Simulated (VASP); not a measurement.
# Co (Fm-3m) in VASP: notebook

The runs below take Co through single point, with PBE.

Everything below comes from runs of VASP 6.6.1. Logs are shortened: lines on timing, memory, paths and dates and some standing lists are left out, and cuts for length are marked.

### 1 The cell of the first run

Symmetry: Fm-3m, No. 225, cubic system. Conventional cell: a = 3.548 Å, b = 3.548 Å, c = 3.548 Å, α = 90.00°, β = 90.00°, γ = 90.00°. Co (site symmetry m-3m) has 12 Co at 2.51 Å within 3.3 Å.

### 2 Single point, PBE

File INCAR:

```
PREC     = Accurate       # precision mode
ENCUT    = 600            # plane-wave cutoff, eV
EDIFF    = 1E-6           # SCF threshold, eV
ISMEAR   = -1             # smearing method
SIGMA    = 0.05           # smearing width, eV
LREAL    = F              # projectors in reciprocal space
LASPH    = T              # aspherical terms in the spheres
NELM     = 120            # most SCF steps
ALGO     = Normal         # electronic algorithm
ISIF     = 2              # what is computed and relaxed
LWAVE    = F              # write WAVECAR
LCHARG   = F              # write CHGCAR
GGA      = PE             # functional
ISYM     = 0            
NBANDS   = 16             # bands
GGA_COMPAT= F
```

File KPOINTS:

```
regular mesh
0
Gamma
  7 10 12
```

File POSCAR:

```
Co
1.0
   -1.7740000000     -1.7740000000     -3.5480000000
    1.7740000000     -1.7740000000      0.0000000000
   -1.7740000000     -1.7740000000      0.0000000000
Co
2
Direct
    0.0000000000      0.0000000000      0.0000000000
    0.5000000000      0.5000000000      0.0000000000
```

Potentials or basis: VASP PAW PBE potentials, release 64 (Co).

The run is started by

```sh
$ cat potpaw_PBE.64/Co/POTCAR > POTCAR
$ mpirun -np 1 vasp_std > vasp.out
```

OUTCAR:

```text
PREC = Accurate
   ENCUT = 600
   EDIFF = 1E-6
   ISMEAR = -1
   LREAL = F
   LASPH = T
   NELM = 120
   ISIF = 2
   GGA = PE
   ISYM = 0

 ion  position               nearest neighbor table
   1  0.000  0.000  0.000-   2 2.51   2 2.51   2 2.51   2 2.51   2 2.51   2 2.51   2 2.51   2 2.51

   2  0.500  0.500  0.000-   1 2.51   1 2.51   1 2.51   1 2.51   1 2.51   1 2.51   1 2.51   1 2.51

IMPORTANT INFORMATION: All symmetrisations will be switched off!
NOSYMM: (Re-)initialisation of all symmetry stuff for point group C_1.

----------------------------------------------------------------------------------------

                                     Primitive cell

  volume of cell :      22.3317

  direct lattice vectors                    reciprocal lattice vectors
    -1.774000000 -1.774000000 -3.548000000     0.000000000  0.000000000 -0.281848929
     1.774000000 -1.774000000  0.000000000     0.281848929 -0.281848929  0.000000000
    -1.774000000 -1.774000000  0.000000000    -0.281848929 -0.281848929  0.281848929

  length of vectors
     4.345394804  2.508814860  2.508814860     0.281848929  0.398594578  0.488176665

  position of ions in fractional coordinates (direct lattice)
     0.000000000  0.000000000  0.000000000
     0.500000000  0.500000000  0.000000000

  ion indices of the primitive-cell ions
   primitive index   ion index
                 1           1
                 2           2

----------------------------------------------------------------------------------------

 KPOINTS: regular mesh

Automatic generation of k-mesh.
 Grid dimensions read from file:
 generate k-points for:    7   10   12

 Generating k-lattice:

  Cartesian coordinates                     Fractional coordinates (reciprocal lattice)
     0.000000000  0.000000000 -0.040264133     0.142857143  0.000000000  0.000000000
     0.028184893 -0.028184893  0.000000000     0.000000000  0.100000000  0.000000000
    -0.023487411 -0.023487411  0.023487411     0.000000000  0.000000000  0.083333333

  Length of vectors
     0.040264133  0.039859458  0.040681389

  Shift w.r.t. Gamma in fractional coordinates (k-lattice)
     0.000000000  0.000000000  0.000000000

 -----------------------------------------------------------------------------
|                                                                             |
|           W    W    AA    RRRRR   N    N  II  N    N   GGGG   !!!           |
|           W    W   A  A   R    R  NN   N  II  NN   N  G    G  !!!           |
|           W    W  A    A  R    R  N N  N  II  N N  N  G       !!!           |
|           W WW W  AAAAAA  RRRRR   N  N N  II  N  N N  G  GGG   !            |
|           WW  WW  A    A  R   R   N   NN  II  N   NN  G    G                |
|           W    W  A    A  R    R  N    N  II  N    N   GGGG   !!!           |
|                                                                             |
|     Your reciprocal lattice and k-lattice belong to different lattice       |
|     classes:                                                                |
|                                                                             |
|        The reciprocal lattice is simple tetragonal,                         |
|        whereas your k-lattice is simple monoclinic.                         |
|                                                                             |
|     Results are often still useful ...                                      |
|                                                                             |
 -----------------------------------------------------------------------------

 WARNING: IBZKPT: internal override: KBLOWUP is changed to .FALSE.
      ... skipping the blow-up phase ...

 Subroutine IBZKPT returns following result:
 ===========================================

 Found    422 irreducible k-points:

 Following reciprocal coordinates:
            Coordinates               Weight
  0.000000  0.000000  0.000000      1.000000
  0.142857  0.000000  0.000000      2.000000
  0.285714  0.000000  0.000000      2.000000
  0.428571  0.000000  0.000000      2.000000
  0.000000  0.100000  0.000000      2.000000
  0.142857  0.100000  0.000000      2.000000
[... 16 lines left out ...]
 -0.428571  0.300000  0.000000      2.000000
 -0.285714  0.300000  0.000000      2.000000
 [... further k-points ...]
   k-points           NKPTS =    422   k-points in BZ     NKDIM =    422   number of bands    NBANDS=     16
   number of dos      NEDOS =    301   number of ions     NIONS =      2
   total plane-waves  NPLWV =  14400
   dimension x,y,z NGX =    36 NGY =   20 NGZ =   20
   dimension x,y,z NGXF=    72 NGYF=   40 NGZF=   40
   ions per type =               2
   NGX,Y,Z   is equivalent  to a cutoff of  13.77, 13.25, 13.25 a.u.
   NGXF,Y,Z  is equivalent  to a cutoff of  27.55, 26.51, 26.51 a.u.
 SYSTEM =  unknown system
   PREC   = accura    normal or accurate (medium, high low for compatibility)
   ISTART =      0    job   : 0-new  1-cont  2-samecut
   ICHARG =      2    charge: 1-file 2-atom 10-const
   ISPIN  =      1    spin polarized calculation?
   LNONCOLLINEAR =      F non collinear calculations
   LSORBIT =      F    spin-orbit coupling
   LASPH  =      T    aspherical Exc in radial PAW
   ENCUT  =  600.0 eV  44.10 Ry    6.64 a.u.   8.68  5.01  5.01*2*pi/ulx,y,z
   NELM   =    120;   NELMIN=  2; NELMDL= -5     # of ELM steps
   EDIFF  = 0.1E-05   stopping-criterion for ELM
   LREAL  =      F    real-space projection
   EDIFFG = 0.1E-04   stopping-criterion for IOM
   NSW    =      0    number of steps for IOM
   IBRION =     -1    ionic relax: 0-MD 1-quasi-New 2-CG
   NFREE  =      0    steps in history (QN), initial steepest desc. (CG)
   ISIF   =      2    stress and relaxation
   ISYM   =      0    0-nonsym 1-usesym 2-fastsym
   POTIM  = 0.5000    time-step for ionic-motion
   TEBEG  =    0.0;   TEEND  =   0.0 temperature during run
   PSTRESS=    0.0 pullay stress
   NELECT =      18.0000    total number of electrons
   NUPDOWN=      -1.0000    fix difference up-down
   EMIN   =  10.00;   EMAX   =-10.00  energy-range for DOS
   EFERMI =   0.00;   METHOD = LEGACY
   ISMEAR =    -1;   SIGMA  =   0.05  broadening in eV -4-tet -1-fermi 0-gaus
   EFERMI_NEDOS =   21; number of points for ismear=-14 and -15
   IALGO  =     38    algorithm
   IMIX   =      4    mixing-type and parameters
     AMIX     =   0.40;   BMIX     =  1.00
     AMIX_MAG =   1.60;   BMIX_MAG =  1.00
  volume/ion in A,a.u.               =      11.17        75.35
  Fermi-wavevector in a.u.,A,eV,Ry     =   1.523557  2.879105 31.582198  2.321226
  Thomas-Fermi vector in A             =   2.631984
   LORBIT       =      0    0 simple, 1 ext, 2 COOP (PROOUT), +10 PAW based schemes
   GGA     = PE    functional components
   LHFCALC =     F    Hartree Fock is set to
   AEXX    =    0.0000 exact exchange contribution
   IVDW    =     0    specifies the selected vdW correction
   LEPSILON=     F    determine dielectric tensor
   LRPA    =     F    only Hartree local field effects (RPA)
 non-spin polarized calculation
  energy-cutoff  :      600.00
  volume of cell :       22.33
 maximum number of plane-waves:       760
   NGX = 17   NGY = 11   NGZ = 11

 number of electron      18.0000003 magnetization

 Free energy of the ion-electron system (eV)
  ---------------------------------------------------
  ext. energy  EPLUGINS =         0.00000000
  ---------------------------------------------------
  free energy    TOTEN  =       -13.59755930 eV

  energy without entropy =      -13.55646494  energy(sigma->0) =      -13.57701212

 E-fermi :   9.6710     XC(G=0): -13.2536

 val. band max:        9.6697091339   @ k =  -0.4286  -0.1000   0.3333
 cond. band min:       9.6747726583   @ k =  -0.4286   0.3000   0.0000
 fundamental gap:      0.0050635244
 Fermi energy:         9.6710102217

 k-point     1 :       0.0000    0.0000    0.0000
  band No.  band energies     occupation
      1       1.0997      2.00000
      2       5.3687      2.00000
      3       5.9734      2.00000
      4       7.9588      2.00000
      5       7.9611      2.00000
      6       7.9617      2.00000
[... 8 lines left out ...]
     15      24.6130      0.00000
     16      29.6220      0.00000

 k-point     2 :       0.1429    0.0000    0.0000
  band No.  band energies     occupation
      1       1.3642      2.00000
      2       5.3845      2.00000
      3       6.0626      2.00000
      4       7.8501      2.00000
      5       8.0428      2.00000
      6       8.0433      2.00000
[... 8 lines left out ...]
     15      25.0354      0.00000
     16      29.6839      0.00000

 k-point     3 :       0.2857    0.0000    0.0000
  band No.  band energies     occupation
      1       2.1313      2.00000
      2       5.2677      2.00000
      3       6.3171      2.00000
      4       7.5520      2.00000
      5       8.2828      2.00000
      6       8.2833      2.00000
[... 8 lines left out ...]
     15      26.2309      0.00000
     16      29.8773      0.00000

 k-point     4 :       0.4286    0.0000    0.0000
  band No.  band energies     occupation
      1       3.2964      2.00000
      2       4.5497      2.00000
      3       6.6970      2.00000
      4       7.1372      2.00000
      5       8.5092      2.00000
      6       8.5401      2.00000
[... 8 lines left out ...]
     15      28.0371      0.00000
     16      30.2784      0.00000
[... 324 lines left out ...]
 k-point    22 :       0.4286    0.3000    0.0000
  band No.  band energies     occupation
      1       4.7178      2.00000
      2       5.4358      2.00000
      3       7.4645      2.00000
      4       7.7269      2.00000
      5       7.8940      2.00000
      6       7.9972      2.00000
[... 8 lines left out ...]
     15      29.3625      0.00000
     16      30.6929      0.00000

 k-point    23 :      -0.4286    0.3000    0.0000
  band No.  band energies     occupation
      1       4.7178      2.00000
      2       5.4358      2.00000
      3       7.4645      2.00000
      4       7.7269      2.00000
      5       7.8940      2.00000
      6       7.9972      2.00000
[... 8 lines left out ...]
     15      29.3625      0.00000
     16      30.6929      0.00000

 k-point    24 :      -0.2857    0.3000    0.0000
  band No.  band energies     occupation
      1       3.9914      2.00000
      2       5.9907      2.00000
      3       7.0155      2.00000
      4       7.6119      2.00000
      5       7.8685      2.00000
      6       8.1281      2.00000
[... 8 lines left out ...]
     15      25.9456      0.00000
     16      29.1883      0.00000

 [... further k-points ...]
[... 5 lines left out ...]
  --------------------------------------------------------------------------------------
  -------------------------------------------------------------------------------------
  Total       -2.4310567     -2.4310561     -2.3609183      0.0161052      0.0121943      0.0121918
  in kB     -174.4154031   -174.4153596   -169.3833431      1.1554645      0.8748765      0.8746958
  external PRESSURE =    -172.7380352 kB  Pullay stress =       0.0000000 kB

 VOLUME and BASIS-vectors are now :
 -----------------------------------------------------------------------------
  energy-cutoff  :      600.00
  volume of cell :       22.33
      direct lattice vectors                 reciprocal lattice vectors
    -1.774000000 -1.774000000 -3.548000000     0.000000000  0.000000000 -0.281848929
     1.774000000 -1.774000000  0.000000000     0.281848929 -0.281848929  0.000000000
    -1.774000000 -1.774000000  0.000000000    -0.281848929 -0.281848929  0.281848929

 POSITION                                       TOTAL-FORCE (eV/Angst)
 -----------------------------------------------------------------------------------
      0.00000      0.00000      0.00000        -0.000000      0.000000     -0.000001
      0.00000     -1.77400     -1.77400         0.000000     -0.000000      0.000001
 -----------------------------------------------------------------------------------
    total drift:                                0.000002     -0.000000     -0.000001

  FREE ENERGIE OF THE ION-ELECTRON SYSTEM (eV)
  ---------------------------------------------------
  free  energy   TOTEN  =       -13.5975592969 eV

  energy  without entropy=      -13.5564649401  energy(sigma->0) =      -13.57701212
```

It took 69 s on 1 thread of Intel Xeon 6975P-C, shared host; peak memory 0.27 GiB.

What came out:

```
Free energy            : -13.5976 eV
Pressure               : -17.3 GPa
Band gap on the k mesh : zero (band 9 reaches 10.17 eV, above the bottom of band 10 at 9.08 eV)
```

Levels at points of the mesh, in eV from the Fermi level:
```
           k point  band 6  band 7  band 8  band 9  band 10  band 11  band 12  band 13
(0.00, 0.00, 0.00)   -1.71   -0.51   -0.51    0.27     0.50     0.50     2.73     9.95
(0.00, 0.50, 0.00)   -2.19   -1.01   -1.01   -0.54    -0.54     1.82     1.82    11.99
(0.00, 0.00, 0.50)   -1.76   -0.02   -0.02    0.29     0.29     0.29     0.29     6.57
(0.00, 0.50, 0.50)   -2.47   -0.61   -0.61    0.49     0.49     8.22     8.22     8.23
```

Caveat: the run has no spin polarisation.

(Continued in part 2 of 2.)
